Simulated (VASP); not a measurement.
# LaMg3 (Pmm2) in VASP: notebook

The runs below take LaMg3 through single point, with LDA.

Everything below comes from runs of VASP 6.6.1. Logs are shortened: lines on timing, memory, paths and dates and some standing lists are left out, and cuts for length are marked.

### 1 The cell of the first run

The structure is orthorhombic, space group Pmm2 (No. 25). Conventional cell: a = 4.753 Å, b = 4.967 Å, c = 4.753 Å, α = 90.00°, β = 90.00°, γ = 90.00°. La (site symmetry mm2) has 12 Mg at 3.22 to 3.58 Å within 4.2 Å. Mg (site symmetry mm2) has 4 La at 3.30 to 3.58 Å and 8 Mg at 3.36 to 3.44 Å within 4.3 Å. Mg (site symmetry mm2) has 4 La at 3.22 to 3.50 Å and 8 Mg at 3.44 Å within 4.2 Å. Within 4.4 Å of Mg (site symmetry mm2) lie 8 Mg at 3.36 to 3.44 Å and 4 La at 3.44 Å.

### 2 Single point, LDA

File INCAR:

```
ALGO = Normal
EDIFF = 1E-6
ENCUT = 520
GGA = CA
ISIF = 2
ISMEAR = 1
LASPH = T
LCHARG = T
LELF = T
LREAL = F
LVHAR = T
LWAVE = F
NBANDS = 16
NELM = 80
PREC = Accurate
SIGMA = 0.15
```

File KPOINTS:

```
k-points
0
Gamma
  5 5 5
```

File POSCAR:

```
LaMg3
1.0
    4.7526530000      0.0000000000      0.0000000000
    0.0000000000      4.7526530000      0.0000000000
    0.0000000000      0.0000000000      4.9668650000
La Mg
1 3
Direct
   -0.0420817594      0.0000000000      0.0000000000
    0.5000000000      0.0000000000      0.5000000000
    0.5000000000      0.5000000000      0.0000000000
    0.0000000000      0.5000000000      0.5000000000
```

Potentials or basis: VASP PAW LDA potentials, release 64 (La, Mg).

Command:

```console
cat potpaw_LDA.64/La/POTCAR potpaw_LDA.64/Mg/POTCAR > POTCAR
mpirun -np 1 vasp_std > vasp.out
```

OUTCAR:

```text
EDIFF = 1E-6
   ENCUT = 520
   GGA = CA
   ISIF = 2
   ISMEAR = 1
   LASPH = T
   LREAL = F
   NELM = 80
   PREC = Accurate

 ion  position               nearest neighbor table
   1  0.958  0.000  0.000-   3 3.22   3 3.22   2 3.30   2 3.30   4 3.44   4 3.44   4 3.44   4 3.44
                             3 3.50   3 3.50   2 3.58   2 3.58
   2  0.500  0.000  0.500-   1 3.30   1 3.30   4 3.36   4 3.36   4 3.36   4 3.36   3 3.44   3 3.44
                             3 3.44   3 3.44   1 3.58   1 3.58
   3  0.500  0.500  0.000-   1 3.22   1 3.22   4 3.44   2 3.44   4 3.44   2 3.44   2 3.44   2 3.44
                             4 3.44   4 3.44   1 3.50   1 3.50
   4  0.000  0.500  0.500-   2 3.36   2 3.36   2 3.36   2 3.36   3 3.44   3 3.44   3 3.44   3 3.44
                             1 3.44   1 3.44   1 3.44   1 3.44

  LATTYP: Found a simple tetragonal cell.
 ALAT       =     4.7526530000
 C/A-ratio  =     1.0450720892

  Lattice vectors:

 A1 = (   4.7526530000,   0.0000000000,   0.0000000000)
 A2 = (   0.0000000000,   4.7526530000,   0.0000000000)
 A3 = (   0.0000000000,   0.0000000000,   4.9668650000)

Analysis of symmetry for initial positions (statically):
=====================================================================
 Subroutine PRICEL returns:
 Original cell was already a primitive cell.

 Routine SETGRP: Setting up the symmetry group for a
 simple tetragonal supercell.

 Subroutine GETGRP returns: Found  4 space group operations
 (whereof  4 operations were pure point group operations)
 out of a pool of 16 trial point group operations.

The static configuration has the point symmetry C_2v.

Analysis of symmetry for dynamics (positions and initial velocities):
=====================================================================
 Subroutine PRICEL returns:
 Original cell was already a primitive cell.

 Routine SETGRP: Setting up the symmetry group for a
 simple tetragonal supercell.

 Subroutine GETGRP returns: Found  4 space group operations
 (whereof  4 operations were pure point group operations)
 out of a pool of 16 trial point group operations.

The dynamic configuration has the point symmetry C_2v.

 Subroutine INISYM returns: Found  4 space group operations
[... 93 lines left out ...]
   ISTART =      0    job   : 0-new  1-cont  2-samecut
   ICHARG =      2    charge: 1-file 2-atom 10-const
   ISPIN  =      1    spin polarized calculation?
   LNONCOLLINEAR =      F non collinear calculations
   LSORBIT =      F    spin-orbit coupling
   LASPH  =      T    aspherical Exc in radial PAW
   ENCUT  =  520.0 eV  38.22 Ry    6.18 a.u.   8.84  8.84  9.24*2*pi/ulx,y,z
   NELM   =     80;   NELMIN=  2; NELMDL= -5     # of ELM steps
   EDIFF  = 0.1E-05   stopping-criterion for ELM
   LREAL  =      F    real-space projection
   EDIFFG = 0.1E-04   stopping-criterion for IOM
   NSW    =      0    number of steps for IOM
   IBRION =     -1    ionic relax: 0-MD 1-quasi-New 2-CG
   NFREE  =      0    steps in history (QN), initial steepest desc. (CG)
   ISIF   =      2    stress and relaxation
   ISYM   =      2    0-nonsym 1-usesym 2-fastsym
   POTIM  = 0.5000    time-step for ionic-motion
   TEBEG  =    0.0;   TEEND  =   0.0 temperature during run
   PSTRESS=    0.0 pullay stress
   NELECT =      17.0000    total number of electrons
   NUPDOWN=      -1.0000    fix difference up-down
   EMIN   =  10.00;   EMAX   =-10.00  energy-range for DOS
   EFERMI =   0.00;   METHOD = LEGACY
   ISMEAR =     1;   SIGMA  =   0.15  broadening in eV -4-tet -1-fermi 0-gaus
   EFERMI_NEDOS =   21; number of points for ismear=-14 and -15
   IALGO  =     38    algorithm
   IMIX   =      4    mixing-type and parameters
     AMIX     =   0.40;   BMIX     =  1.00
     AMIX_MAG =   1.60;   BMIX_MAG =  1.00
  volume/ion in A,a.u.               =      28.05       189.27
  Fermi-wavevector in a.u.,A,eV,Ry     =   0.872783  1.649321 10.364240  0.761750
  Thomas-Fermi vector in A             =   1.992081
   LORBIT       =      0    0 simple, 1 ext, 2 COOP (PROOUT), +10 PAW based schemes
   GGA     = CA    functional components
   LHFCALC =     F    Hartree Fock is set to
   AEXX    =    0.0000 exact exchange contribution
   IVDW    =     0    specifies the selected vdW correction
   LEPSILON=     F    determine dielectric tensor
   LRPA    =     F    only Hartree local field effects (RPA)
 non-spin polarized calculation
 Methfessel and Paxton  Order N= 1 SIGMA  =   0.15
  energy-cutoff  :      520.00
  volume of cell :      112.19
 maximum number of plane-waves:      3040
   NGX = 17   NGY = 17   NGZ = 19

 number of electron      16.9999999 magnetization

 Free energy of the ion-electron system (eV)
  ---------------------------------------------------
  ext. energy  EPLUGINS =         0.00000000
  ---------------------------------------------------
  free energy    TOTEN  =       -11.02679081 eV

  energy without entropy =      -11.03140616  energy(sigma->0) =      -11.02832926

 E-fermi :   3.6792     XC(G=0):  -8.8494

 val. band max:        3.6741957024   @ k =   0.0000   0.0000   0.4000
 cond. band min:       3.7154659073   @ k =   0.2000   0.2000   0.0000
 fundamental gap:      0.0412702049
 Fermi energy:         3.6792279230

 k-point     1 :       0.0000    0.0000    0.0000
  band No.  band energies     occupation
      1     -29.0149      2.00000
      2     -12.7471      2.00000
      3     -12.7339      2.00000
      4     -12.7319      2.00000
      5      -1.8037      2.00000
      6       2.3837      2.00000
[... 433 lines left out ...]
      3     -12.7620      2.00000
      4     -12.7578      2.00000
      5      -0.2123      2.00000
      6       0.9997      2.00000
[... 8 lines left out ...]
     15       5.3264     -0.00000
     16       5.3469     -0.00000

 [... further k-points ...]
[... 5 lines left out ...]
  --------------------------------------------------------------------------------------
  -------------------------------------------------------------------------------------
  Total       -1.7142324     -1.5434222     -1.6811785      0.0000000      0.0000000      0.0000000
  in kB      -24.4808055    -22.0414808    -24.0087666      0.0000000      0.0000000      0.0000000
  external PRESSURE =     -23.5103509 kB  Pullay stress =       0.0000000 kB

 VOLUME and BASIS-vectors are now :
 -----------------------------------------------------------------------------
  energy-cutoff  :      520.00
  volume of cell :      112.19
      direct lattice vectors                 reciprocal lattice vectors
     4.752653000  0.000000000  0.000000000     0.210408797  0.000000000  0.000000000
     0.000000000  4.752653000  0.000000000     0.000000000  0.210408797  0.000000000
     0.000000000  0.000000000  4.966865000     0.000000000  0.000000000  0.201334242

 POSITION                                       TOTAL-FORCE (eV/Angst)
 -----------------------------------------------------------------------------------
      4.55265      0.00000      0.00000         0.920914      0.000000      0.000000
      2.37633      0.00000      2.48343        -0.351981      0.000000      0.000000
      2.37633      2.37633      0.00000        -0.455536      0.000000      0.000000
      0.00000      2.37633      2.48343        -0.113398      0.000000      0.000000
 -----------------------------------------------------------------------------------
    total drift:                                0.000658     -0.000000     -0.000000

  FREE ENERGIE OF THE ION-ELECTRON SYSTEM (eV)
  ---------------------------------------------------
  free  energy   TOTEN  =       -11.0267908079 eV

  energy  without entropy=      -11.0314061640  energy(sigma->0) =      -11.02832926
```

Run time: 31 s. Hardware: 1 thread of Intel Xeon Platinum 8375C at 2.90GHz (Ice Lake), shared host; peak memory 0.22 GiB.

What came out:

| Property | Result |
| --- | --- |
| Free energy | -11.0268 eV |
| Pressure | -2.4 GPa |
| Largest force | 0.921 eV/Å |

Forces on the atoms (eV/Å):
```
La   0.921  0.000  0.000
Mg  -0.352  0.000  0.000
Mg  -0.456  0.000  0.000
Mg  -0.113  0.000  0.000
```

Stress tensor (GPa, compression positive):
```
-2.45  0.00  0.00
 0.00 -2.20  0.00
 0.00  0.00 -2.40
```

Levels at points of the mesh, in eV from the Fermi level:
| k point | band 5 | band 6 | band 7 | band 8 | band 9 | band 10 | band 11 | band 12 |
| --- | --- | --- | --- | --- | --- | --- | --- | --- |
| (0.00, 0.00, 0.00) | -5.48 | -1.30 | -1.07 | 0.39 | 0.71 | 0.74 | 1.44 | 1.45 |

Caveat: spin-orbit coupling is left out, which moves the levels of the heavy elements.

### 3 Single point, LDA

File INCAR:

```
PREC = Accurate
ENCUT = 520
EDIFF = 1E-6
ISMEAR = 1
SIGMA = 0.15
LREAL = False
LASPH = True
NELM = 80
ALGO = Normal
ISIF = 2
LWAVE = False
LCHARG = False
NBANDS = 16
```

File KPOINTS:

```
Automatic mesh
0
Gamma
  5 5 5
```

POSCAR, as its differences from that of step 2:

```diff
@@ -8,3 +8,3 @@
 Direct
-   -0.0420817594      0.0000000000      0.0000000000
+    0.0420817594      0.0000000000      0.0000000000
     0.5000000000      0.0000000000      0.5000000000
```

Potentials or basis: VASP PAW LDA potentials, release 64 (La, Mg).

Command:

```console
cat potpaw_LDA.64/La/POTCAR potpaw_LDA.64/Mg/POTCAR > POTCAR
mpirun -np 1 vasp_std > vasp.out
```

OUTCAR:

```text
PREC = Accurate
   ENCUT = 520
   EDIFF = 1E-6
   ISMEAR = 1
   LREAL = False
   LASPH = True
   NELM = 80
   ISIF = 2

 ion  position               nearest neighbor table
   1  0.042  0.000  0.000-   3 3.22   3 3.22   2 3.30   2 3.30   4 3.44   4 3.44   4 3.44   4 3.44
                             3 3.50   3 3.50   2 3.58   2 3.58
   2  0.500  0.000  0.500-   1 3.30   1 3.30   4 3.36   4 3.36   4 3.36   4 3.36   3 3.44   3 3.44
                             3 3.44   3 3.44   1 3.58   1 3.58
   3  0.500  0.500  0.000-   1 3.22   1 3.22   4 3.44   2 3.44   4 3.44   2 3.44   2 3.44   2 3.44
                             4 3.44   4 3.44   1 3.50   1 3.50
   4  0.000  0.500  0.500-   2 3.36   2 3.36   2 3.36   2 3.36   3 3.44   3 3.44   3 3.44   3 3.44
                             1 3.44   1 3.44   1 3.44   1 3.44

  LATTYP: Found a simple tetragonal cell.
 ALAT       =     4.7526530000
 C/A-ratio  =     1.0450720892

  Lattice vectors:

 A1 = (   4.7526530000,   0.0000000000,   0.0000000000)
 A2 = (   0.0000000000,   4.7526530000,   0.0000000000)
 A3 = (   0.0000000000,   0.0000000000,   4.9668650000)

Analysis of symmetry for initial positions (statically):
=====================================================================
 Subroutine PRICEL returns:
 Original cell was already a primitive cell.
[... 173 lines left out ...]

 E-fermi :   3.6792     XC(G=0):  -8.8494

 val. band max:        3.6741995716   @ k =   0.0000   0.0000   0.4000
 cond. band min:       3.7154614614   @ k =   0.2000   0.2000   0.0000
 fundamental gap:      0.0412618898
 Fermi energy:         3.6792291063

 k-point     1 :       0.0000    0.0000    0.0000
  band No.  band energies     occupation
      1     -29.0149      2.00000
      2     -12.7471      2.00000
      3     -12.7339      2.00000
      4     -12.7319      2.00000
      5      -1.8037      2.00000
      6       2.3837      2.00000
[... 433 lines left out ...]
      3     -12.7620      2.00000
      4     -12.7578      2.00000
      5      -0.2123      2.00000
      6       0.9997      2.00000
[... 8 lines left out ...]
     15       5.3263     -0.00000
     16       5.3468     -0.00000

 [... further k-points ...]
[... 5 lines left out ...]
  --------------------------------------------------------------------------------------
  -------------------------------------------------------------------------------------
  Total       -1.7137647     -1.5430739     -1.6807615      0.0000000      0.0000000      0.0000000
  in kB      -24.4741262    -22.0365065    -24.0028108      0.0000000      0.0000000      0.0000000
  external PRESSURE =     -23.5044812 kB  Pullay stress =       0.0000000 kB

 VOLUME and BASIS-vectors are now :
 -----------------------------------------------------------------------------
  energy-cutoff  :      520.00
  volume of cell :      112.19
      direct lattice vectors                 reciprocal lattice vectors
     4.752653000  0.000000000  0.000000000     0.210408797  0.000000000  0.000000000
     0.000000000  4.752653000  0.000000000     0.000000000  0.210408797  0.000000000
     0.000000000  0.000000000  4.966865000     0.000000000  0.000000000  0.201334242

 POSITION                                       TOTAL-FORCE (eV/Angst)
 -----------------------------------------------------------------------------------
      0.20000      0.00000      0.00000        -0.920830      0.000000      0.000000
      2.37633      0.00000      2.48343         0.351954      0.000000      0.000000
      2.37633      2.37633      0.00000         0.455504      0.000000      0.000000
      0.00000      2.37633      2.48343         0.113372      0.000000      0.000000
 -----------------------------------------------------------------------------------
    total drift:                               -0.000571     -0.000000      0.000000

  FREE ENERGIE OF THE ION-ELECTRON SYSTEM (eV)
  ---------------------------------------------------
  free  energy   TOTEN  =       -11.0267907858 eV

  energy  without entropy=      -11.0314064722  energy(sigma->0) =      -11.02832935
```

It took 30 s on 1 thread of Intel Xeon Platinum 8375C at 2.90GHz (Ice Lake), shared host; peak memory 0.22 GiB.

What came out:

* Free energy: -11.0268 eV
* Pressure: -2.4 GPa
* Largest force: 0.921 eV/Å

Forces on the atoms (eV/Å):
```
La  -0.921  0.000  0.000
Mg   0.352  0.000  0.000
Mg   0.456  0.000  0.000
Mg   0.113  0.000  0.000
```

Caveat: spin-orbit coupling is left out, which moves the levels of the heavy elements.
